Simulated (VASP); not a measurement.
# P (P1) in VASP: further runs, part 2 of 2

VASP 6.6.1. The steps go on from the part before.

**4. Single point, PBE**

This run uses another cell than the first one, of 24.25 Å³/atom.

Contents of INCAR:

```
PREC     = Accurate       # precision mode
ENCUT    = 520            # plane-wave cutoff, eV
EDIFF    = 1E-7           # SCF threshold, eV
ISMEAR   = 0              # smearing method
SIGMA    = 0.1            # smearing width, eV
LREAL    = False          # projectors in reciprocal space
LASPH    = True           # aspherical terms in the spheres
NELM     = 80             # most SCF steps
ALGO     = Normal         # electronic algorithm
ISIF     = 2              # what is computed and relaxed
LWAVE    = False          # write WAVECAR
LCHARG   = False          # write CHGCAR
GGA      = PE             # functional
NBANDS   = 24             # bands
```

Contents of KPOINTS:

```
regular mesh
0
Gamma
  4 4 4
```

Contents of POSCAR:

```
P
1.0
    4.7091827872      0.0302786140      0.2373737464
   -0.2842524035      5.2612085152     -0.6123479608
   -2.0269226585     -2.6959054236      6.0729979847
P
6
Direct
    0.8330317554      0.0905638839      0.3675192661
    0.8088575021      0.5590035574      0.8952623722
    0.4825737193      0.7739766246      0.0549903679
    0.5158712078      0.2292250878      0.5608046097
    0.1963076572      0.5026867022      0.1427890547
    0.1633581584      0.8445441442      0.4786343295
```

Run with:

```sh
$ cat potpaw_PBE.64/P/POTCAR > POTCAR
$ mpirun -np 1 vasp_std > vasp.out
```

Wall time 4.4 min (1 thread of AMD EPYC 9755, shared host); peak memory 0.25 GiB.

It converged, with:

```yaml
Free_energy: -31.3793 eV
Pressure: -0.2 GPa
Largest_force: 0.068 eV/Å
Band_gap_on_the_k_mesh: 0.73 eV (least direct gap 1.15 eV)
```

Forces on the atoms (eV/Å):
```
P   -0.037 -0.030 -0.011
P   -0.029 -0.015 -0.015
P    0.046 -0.014  0.011
P    0.051 -0.008  0.008
P   -0.036  0.057  0.001
P    0.005  0.010  0.005
```

Stress tensor (GPa, compression positive):
```
-0.34  0.04 -0.03
 0.04 -0.08 -0.17
-0.03 -0.17 -0.31
```

Levels at points of the mesh, in eV from the valence-band top:
| k point | band 12 | band 13 | band 14 | band 15 | band 16 | band 17 | band 18 | band 19 |
| --- | --- | --- | --- | --- | --- | --- | --- | --- |
| (0.00, 0.00, 0.00) | -2.27 | -1.28 | -0.79 | -0.72 | 1.44 | 2.00 | 2.37 | 2.45 |
| (0.50, 0.00, 0.00) | -2.16 | -1.20 | -1.07 | -0.74 | 1.38 | 1.79 | 2.37 | 3.08 |
| (0.00, 0.50, 0.00) | -2.54 | -2.18 | -0.92 | -0.42 | 0.73 | 1.83 | 2.66 | 3.26 |
| (0.50, 0.50, 0.00) | -1.51 | -1.08 | -0.43 | 0.00 | 1.76 | 2.27 | 3.03 | 3.29 |
| (0.00, 0.00, 0.50) | -2.64 | -2.09 | -1.22 | -0.59 | 0.90 | 1.70 | 2.15 | 2.72 |
| (0.50, 0.00, 0.50) | -1.67 | -1.38 | -1.03 | -0.83 | 1.33 | 2.22 | 2.75 | 3.23 |
| (0.00, 0.50, 0.50) | -2.28 | -1.84 | -0.89 | -0.78 | 1.54 | 2.27 | 2.36 | 2.66 |
| (0.50, 0.50, 0.50) | -1.04 | -0.80 | -0.66 | -0.43 | 1.82 | 2.03 | 2.40 | 3.09 |

A k mesh can miss the band edges.

**5. Relaxation of cell and atoms, PBE**

This run uses another cell than the first one, of 20.45 Å³/atom.

Contents of INCAR:

```
SYSTEM = P
PREC     = Accurate       ! precision mode
ENCUT    = 600            ! plane-wave cutoff, eV
EDIFF    = 1E-6           ! SCF threshold, eV
ISMEAR   = 0              ! smearing method
SIGMA    = 0.1            ! smearing width, eV
LREAL    = .False.        ! projectors in reciprocal space
LASPH    = .True.         ! aspherical terms in the spheres
NELM     = 60             ! most SCF steps
ALGO     = Normal         ! electronic algorithm
ISIF     = 3              ! what is computed and relaxed
LWAVE    = .False.        ! write WAVECAR
LCHARG   = .False.        ! write CHGCAR
GGA      = PE             ! functional
IBRION   = 2              ! ionic algorithm
NSW      = 90             ! ionic steps
EDIFFG   = -0.04          ! ionic threshold
```

Contents of KPOINTS:

```
Automatic mesh
0
Gamma
  4 4 4
  0 0 0
```

Contents of POSCAR:

```
P
1.0
    4.8604862648      0.0000000000      0.0000000000
   -0.3255969138      5.0098224157      0.0000000000
   -2.3333055842     -1.9812340965      5.0389809040
P
6
Direct
    0.8679951844      0.0862965164      0.4368110044
    0.7556047736      0.5922330737      0.8311341405
    0.4824626909      0.8184538823      0.0374141398
    0.4867670801      0.1643467920      0.5283886483
    0.1806815948      0.5317789070      0.1128139202
    0.2264886763      0.8068908287      0.5534381469
```

Run with:

```sh
$ cat potpaw_PBE.64/P/POTCAR > POTCAR
$ mpirun -np 1 vasp_std > vasp.out
```

Run time: 49 min. Hardware: 1 thread of AMD EPYC 9755, shared host; peak memory 0.28 GiB.

It converged, with:

| Property | Result |
| --- | --- |
| Free energy | -31.3776 eV |
| Relaxed volume | 24.75 Å³/atom |
| Relaxed cell | a = 4.715 Å, b = 5.402 Å, c = 7.066 Å, α = 119.43°, β = 103.93°, γ = 93.74° |
| Space group after relaxing (to 0.1 Å) | P1 (No. 1) |
| Energy gained by relaxing | 125.2 meV/atom |
| Ionic steps | 34 |
| Pressure after relaxing | 0.0 GPa |
| Largest force after relaxing | 0.032 eV/Å |
| Band gap on the k mesh | 0.80 eV (least direct gap 1.20 eV) |

Forces in eV/Å, atoms in the order of the input:
```
P   -0.010 -0.010  0.014
P    0.012 -0.011 -0.002
P   -0.015  0.023 -0.018
P    0.000 -0.003 -0.015
P    0.014  0.005  0.007
P   -0.002 -0.004  0.013
```

The path:
| step | energy change (eV) | largest force (eV/Å) | pressure (GPa) | volume (Å³) |
| --- | --- | --- | --- | --- |
| 1 | 0.0000 | 0.6295 | 1.53 | 122.70 |
| 2 | -0.0986 | 0.6925 | -0.13 | 126.17 |
| 3 | -0.1156 | 0.9524 | -1.02 | 128.53 |
| 4 | -0.1927 | 0.8942 | -0.58 | 129.12 |
| 5 | -0.3040 | 1.0781 | 0.81 | 130.48 |
| 6 | -0.3960 | 0.5741 | 0.17 | 132.64 |
| 7 | -0.4122 | 0.5423 | -0.11 | 133.95 |
| 8 | -0.4569 | 0.4122 | 0.02 | 134.86 |
| 9 | -0.4824 | 0.6855 | 0.32 | 136.15 |
| 10 | -0.5253 | 0.5593 | 0.06 | 137.37 |
| 11 | -0.5875 | 0.5652 | -0.58 | 140.86 |
| 12 | -0.6318 | 0.3804 | -0.08 | 140.56 |
| 13 | -0.6480 | 0.5943 | 0.47 | 140.23 |
| 14 | -0.6834 | 0.3343 | 0.26 | 141.31 |
| 15 | -0.6889 | 0.4645 | 0.16 | 141.92 |
| 16 | -0.7168 | 0.2604 | -0.02 | 143.40 |
| 17 | -0.7179 | 0.3194 | -0.06 | 143.75 |
| 18 | -0.7292 | 0.1723 | 0.09 | 144.07 |
| 19 | -0.7299 | 0.1904 | 0.14 | 144.17 |
| 20 | -0.7368 | 0.1796 | 0.03 | 144.88 |
| 21 | -0.7375 | 0.2149 | -0.02 | 145.20 |
| 22 | -0.7419 | 0.1128 | 0.08 | 145.70 |
| 23 | -0.7419 | 0.1186 | 0.08 | 145.72 |
| 24 | -0.7442 | 0.0895 | 0.01 | 146.25 |
| 25 | -0.7444 | 0.0983 | -0.02 | 146.43 |
| 26 | -0.7462 | 0.0776 | -0.04 | 146.73 |
| 27 | -0.7466 | 0.1024 | -0.05 | 146.95 |
| 28 | -0.7483 | 0.0612 | 0.10 | 147.03 |
| 29 | -0.7489 | 0.0610 | 0.22 | 147.09 |
| 30 | -0.7502 | 0.0559 | -0.01 | 147.91 |
| 31 | -0.7502 | 0.0663 | -0.05 | 148.09 |
| 32 | -0.7508 | 0.0419 | -0.04 | 148.36 |
| 33 | -0.7508 | 0.0465 | -0.03 | 148.48 |
| 34 | -0.7512 | 0.0324 | 0.05 | 148.52 |

Final structure:
```yaml
crystal:
  lattice:
    - [4.70918, -0.00567, 0.24061]
    - [-0.31115, 5.34912, -0.68528]
    - [-2.02120, -2.83606, 6.14842]
  atoms:
    - { symbol: P, position: [0.83683, 0.08946, 0.37031] }
    - { symbol: P, position: [0.80925, 0.56052, 0.89717] }
    - { symbol: P, position: [0.48457, 0.77129, 0.05746] }
    - { symbol: P, position: [0.51926, 0.22861, 0.56114] }
    - { symbol: P, position: [0.18881, 0.50333, 0.13814] }
    - { symbol: P, position: [0.16127, 0.84679, 0.47577] }
```

Levels at points of the mesh, in eV from the valence-band top:
```tsv
k point	band 12	band 13	band 14	band 15	band 16	band 17	band 18	band 19
(0.00, 0.00, 0.00)	-2.24	-1.27	-0.76	-0.70	1.58	2.05	2.46	2.49
(0.50, 0.00, 0.00)	-2.06	-1.12	-0.97	-0.71	1.44	1.87	2.40	3.08
(0.00, 0.50, 0.00)	-2.47	-2.16	-0.91	-0.40	0.80	1.87	2.69	3.28
(0.50, 0.50, 0.00)	-1.43	-1.04	-0.44	-0.02	1.82	2.29	3.07	3.35
(0.00, 0.00, 0.50)	-2.58	-2.11	-1.18	-0.53	0.93	1.78	2.25	2.78
(0.50, 0.00, 0.50)	-1.61	-1.31	-0.99	-0.75	1.35	2.27	2.83	3.30
(0.00, 0.50, 0.50)	-2.24	-1.74	-0.80	-0.74	1.64	2.30	2.40	2.70
(0.50, 0.50, 0.50)	-1.02	-0.75	-0.64	-0.48	1.88	2.07	2.44	3.07
```

Caveat: the volume moved by over 15 % at a fixed basis, so the end points are rough. A k mesh can miss the band edges.

**6. The runs side by side**

```csv
task,cell,k mesh,cutoff (eV),smearing,gap on the mesh (eV),pressure (GPa),largest force (eV/Å)
single point,"a = 4.712, b = 5.442, c = 6.454 Å, angles 71.6, 71.9, 87.2°, 6 atoms, atomic positions A",6 × 6 × 6,520,gaussian 0.02 eV,0.70,-0.2,0.05
single point,"a = 4.860, b = 5.020, c = 5.896 Å, angles 108.0, 113.3, 93.7°, 6 atoms, atomic positions B",4 × 4 × 4,520,gaussian 0.1 eV,none,1.5,0.63
single point,"a = 4.715, b = 5.304, c = 6.947 Å, angles 118.0, 104.5, 93.0°, 6 atoms, atomic positions C",4 × 4 × 4,520,gaussian 0.1 eV,0.73,-0.2,0.07
relaxation of cell and atoms,"relaxed from a = 4.860, b = 5.020, c = 5.896 Å, angles 108.0, 113.3, 93.7°, 6 atoms, atomic positions B",4 × 4 × 4,600,gaussian 0.1 eV,0.80,0.0,0.03
```

Alike in all rows: level PBE; potentials or basis VASP PAW PBE potentials, release 64 (P); no spin polarisation.

Caveats: the volume moved by over 15 % at a fixed basis, so the end points are rough (at least some runs).

Absolute energies hang on the potentials; compare differences alone.
